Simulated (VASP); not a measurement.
Write the native input for VASP 6.6.1 that does the following.

```
Task                   : single point
Functional             : LDA
Potentials or basis    : VASP PAW LDA potentials, release 64 (In_d, Se)
Cutoff                 : 520 eV
k mesh                 : 12 × 12 × 2
Occupations            : gaussian, width 0.01 eV
Spin                   : no spin polarisation
Dipole correction      : no
Further INCAR settings : ALGO = Normal; EDIFF = 1e-07; NBANDS = 48
```

The structure of InSe lies in POSCAR:

```
InSe
1.0
    4.0473293151      0.0000000000      0.0000000000
   -2.0236646576      3.5050900044      0.0000000000
    0.0000000000      0.0000000000     18.0520649100
In Se
4 4
Direct
    0.3333333333      0.6666666667      0.0773904900
    0.3333333333      0.6666666667      0.9226095100
    0.0000000000      0.0000000000      0.4226063200
    0.0000000000      0.0000000000      0.5773936800
    0.3333333333      0.6666666667      0.3529842800
    0.3333333333      0.6666666667      0.6470157200
    0.6666666667      0.3333333333      0.1469999300
    0.6666666667      0.3333333333      0.8530000700
```

One way to write it, as run:

INCAR

```
SYSTEM = InSe
PREC = Accurate
ENCUT = 520
EDIFF = 1E-7
ISMEAR = 0
SIGMA = 0.01
LREAL = .FALSE.
LASPH = .TRUE.
NELM = 100
ALGO = Normal
ISIF = 2
LWAVE = .FALSE.
LCHARG = .FALSE.
GGA = CA
NBANDS = 48
```

KPOINTS

```
regular mesh
0
G
  12 12 2
  0 0 0
```

Potentials or basis: VASP PAW LDA potentials, release 64 (In_d, Se).

Command:

```sh
$ cat potpaw_LDA.64/In_d/POTCAR potpaw_LDA.64/Se/POTCAR > POTCAR
$ mpirun -np 1 vasp_std > vasp.out
```

Results of the run:

```yaml
Pressure: -2.2 GPa
Largest_force: 0.127 eV/Å
Band_gap_on_the_k_mesh: 0.51 eV
```

Caveat: spin-orbit coupling is left out, which moves the levels of the heavy elements.

It took 14 min on 1 thread of Intel(R) Xeon(R) Processor (Emerald Rapids), with other jobs on the host, peak memory 0.5 GiB.
